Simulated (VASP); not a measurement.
# GaSbH2 in VASP: a series of runs, part 2 of 2

VASP 6.6.1.

### 4 Single point, PBE+D3(BJ)

INCAR reads:

```
  PREC = Accurate
  ENCUT = 400
  EDIFF = 1E-6
  ISMEAR = 0
  SIGMA = 0.05
  LREAL = False
  LASPH = True
  NELM = 120
  ALGO = Normal
  ISIF = 2
  LWAVE = False
  LCHARG = False
  LDIPOL = True
  IDIPOL = 3
  DIPOL = 0.5 0.5 0.271
  GGA = PE
  IVDW = 12
  NBANDS = 18
  GGA_COMPAT = False
  NELMDL = -8
```

KPOINTS reads:

```
Automatic mesh
0
Gamma
  6 6 1
```

POSCAR reads:

```
GaSbH2
1.0
    4.3491655207      0.0000000000      0.0000000000
   -2.1745827604      3.7664878262      0.0000000000
    0.0000000000      0.0000000000     18.7051453226
Ga Sb H
1 1 2
Direct
    0.3333333333      0.6666666667      0.2515428371
    0.6666666667      0.3333333333      0.2138449037
    0.1208021958      0.5604015796      0.3098155733
   -0.1208021958      0.4395984204      0.3098155733
```

Potentials or basis: VASP PAW PBE potentials, release 64 (Ga_d, Sb, H).

Started as:

```
$ cat potpaw_PBE.64/Ga_d/POTCAR potpaw_PBE.64/Sb/POTCAR potpaw_PBE.64/H/POTCAR > POTCAR
$ mpirun -np 1 vasp_std > vasp.out
```

OUTCAR:

```text
PREC = Accurate
   ENCUT = 400
   EDIFF = 1E-6
   ISMEAR = 0
   LREAL = False
   LASPH = True
   NELM = 120
   ISIF = 2
   GGA = PE
   IVDW = 12
   NELMDL = -8
 IVDW          = 12

 ion  position               nearest neighbor table
   1  0.333  0.667  0.252-   3 1.35   2 2.61   2 2.61   2 2.61
   2  0.667  0.333  0.214-   4 1.97   1 2.61   1 2.61   1 2.61
   3  0.121  0.560  0.310-   1 1.35
   4  0.879  0.440  0.310-   2 1.97

  LATTYP: Found a hexagonal cell.
 ALAT       =     4.3491655207
 C/A-ratio  =     4.3008584598

  Lattice vectors:
[... 465 lines left out ...]
  --------------------------------------------------------------------------------------
  -------------------------------------------------------------------------------------
  Total       6.43960     2.58600     6.52670     3.33732    -0.46166    -0.79962
  in kB      33.67177    13.52183    34.12721    17.45035    -2.41393    -4.18108
  external pressure =       27.11 kB  Pullay stress =        0.00 kB

 VOLUME and BASIS-vectors are now :
 -----------------------------------------------------------------------------
  energy-cutoff  :      400.00
  volume of cell :      306.41
      direct lattice vectors                 reciprocal lattice vectors
     4.349165521  0.000000000  0.000000000     0.229929166  0.132749666  0.000000000
    -2.174582760  3.766487826  0.000000000     0.000000000  0.265499332  0.000000000
     0.000000000  0.000000000 18.705145323     0.000000000  0.000000000  0.053461226

 POSITION                                       TOTAL-FORCE (eV/Angst)
 -----------------------------------------------------------------------------------
     -0.00000      2.51099      4.70515         3.651933      2.108445     -4.092776
      2.17458      1.25550      4.00000        -1.773237     -1.023779     -1.248091
     -0.69325      2.11075      5.79515        -0.539989     -0.311763      5.768482
      2.86783      1.65574      5.79515        -1.338707     -0.772903     -0.427615
 -----------------------------------------------------------------------------------
    total drift:                                0.000142     -0.000053      0.000000

  FREE ENERGIE OF THE ION-ELECTRON SYSTEM (eV)
  ---------------------------------------------------
  free  energy   TOTEN  =       -10.9670582790 eV

  energy  without entropy=      -10.9670582790  energy(sigma->0) =      -10.96705828

 vacuum level on the upper side and lower side of the slab         1.449         1.989
```

OSZICAR:

```text
N       E                     dE             d eps       ncg     rms          rms(c)
DAV:   1     0.753658342715E+02    0.75366E+02   -0.72077E+03   564   0.688E+02
DAV:   2    -0.495655872226E+01   -0.80322E+02   -0.79036E+02   566   0.165E+02
DAV:   3    -0.111056055293E+02   -0.61490E+01   -0.61248E+01   554   0.509E+01
[... 17 lines left out ...]
DAV:  21    -0.105726447133E+02   -0.53081E-04   -0.52876E-06   468   0.571E-03    0.986E-04
DAV:  22    -0.105726733719E+02   -0.28659E-04   -0.20303E-06   430   0.337E-03    0.368E-04
DAV:  23    -0.105726830602E+02   -0.96883E-05   -0.50322E-07   398   0.177E-03    0.403E-04
DAV:  24    -0.105726855611E+02   -0.25009E-05   -0.15290E-07   424   0.112E-03    0.141E-04
DAV:  25    -0.105726859535E+02   -0.39243E-06   -0.10704E-08   414   0.634E-04
   1 F= -.10967058E+02 E0= -.10967058E+02  d E =-.612008E-13
```

It took 86 s on 1 thread of Intel Xeon (Emerald Rapids), shared host; peak memory 0.32 GiB.

Results:

| Property | Result |
| --- | --- |
| Free energy | -10.9671 eV |
| Largest force | 5.876 eV/Å |
| Band gap on the k mesh | 0.56 eV (least direct gap 0.71 eV) |
| Dispersion energy per atom | -0.099 eV |

Forces in eV/Å, atoms in the order of the input:
```
Ga   3.652  2.108 -4.093
Sb  -1.773 -1.024 -1.248
H   -0.540 -0.312  5.768
H   -1.339 -0.773 -0.428
```

Caveat: spin-orbit coupling is left out, which moves the levels of the heavy elements.

### 5 Single point, PBE+D3(BJ)

INCAR reads:

```
SYSTEM = GaSbH2
PREC     = Accurate       ! precision mode
ENCUT    = 400            ! plane-wave cutoff, eV
EDIFF    = 1E-6           ! SCF threshold, eV
ISMEAR   = 0              ! smearing method
SIGMA    = 0.05           ! smearing width, eV
LREAL    = .FALSE.        ! projectors in reciprocal space
LASPH    = .TRUE.         ! aspherical terms in the spheres
NELM     = 120            ! most SCF steps
ALGO     = Normal         ! electronic algorithm
ISIF     = 2              ! what is computed and relaxed
LWAVE    = .FALSE.        ! write WAVECAR
LCHARG   = .TRUE.         ! write CHGCAR
LDIPOL   = .TRUE.       
IDIPOL   = 3            
DIPOL    = 0.5 0.5 0.312
GGA      = PE             ! functional
IVDW     = 12             ! dispersion correction
LELF     = .TRUE.         ! ELF
LVHAR    = .TRUE.       
LVACPOTAV= .TRUE.       
NBANDS   = 18             ! bands
GGA_COMPAT= .FALSE.      
NELMDL   = -8
```

KPOINTS reads:

```
Automatic mesh
0
G
  6 6 1
  0 0 0
```

POSCAR: that of step 4 with these lines changed.

```diff
@@ -10,3 +10,3 @@
     0.6666666667      0.3333333333      0.2138449037
-    0.1208021958      0.5604015796      0.3098155733
-   -0.1208021958      0.4395984204      0.3098155733
+    0.1208021958      0.5604015796      0.3905420245
+   -0.1208021958      0.4395984204      0.3905420245
```

Started as:

```
$ cat potpaw_PBE.64/Ga_d/POTCAR potpaw_PBE.64/Sb/POTCAR potpaw_PBE.64/H/POTCAR > POTCAR
$ mpirun -np 1 vasp_std > vasp.out
```

Run time: 90 s. Hardware: 1 thread of Intel Xeon (Emerald Rapids), shared host; peak memory 0.32 GiB.

It converged, with:

| Property | Result |
| --- | --- |
| Free energy | -13.3133 eV |
| Largest force | 3.166 eV/Å |
| Band gap on the k mesh | 0.89 eV |
| Dispersion energy per atom | -0.096 eV |

Forces in eV/Å, atoms in the order of the input:
```
Ga   0.053  0.031 -0.073
Sb  -0.115 -0.066 -0.159
H   -2.680 -1.547  0.174
H    2.742  1.583  0.057
```

Levels at points of the mesh, in eV from the valence-band top:
```csv
k point,band 8,band 9,band 10,band 11,band 12,band 13
"(0.00, 0.00, 0.00)",-2.26,0.00,0.00,0.89,3.54,4.08
"(0.50, 0.00, 0.00)",-5.12,-1.34,-0.70,1.33,2.18,3.57
"(0.00, 0.50, 0.00)",-5.28,-1.34,-0.45,1.11,2.24,4.39
```

Caveat: spin-orbit coupling is left out, which moves the levels of the heavy elements.

### 6 Overview

```csv
cell,gap on the mesh (eV),largest force (eV/Å)
"as given, atomic positions A",0.73,2.84
"as given, atomic positions B",0.47,13.13
"as given, atomic positions C",0.56,5.88
"as given, atomic positions D",0.89,3.17
```

Alike in all rows: task single point; level PBE+D3(BJ); potentials or basis VASP PAW PBE potentials, release 64 (Ga_d, Sb, H); no spin polarisation; k mesh 6 × 6 × 1; cutoff (eV) 400; smearing gaussian 0.05 eV.

Caveats: spin-orbit coupling is left out, which moves the levels of the heavy elements.

Total energies depend on the potentials used, so only differences within one code and one set of settings carry meaning.
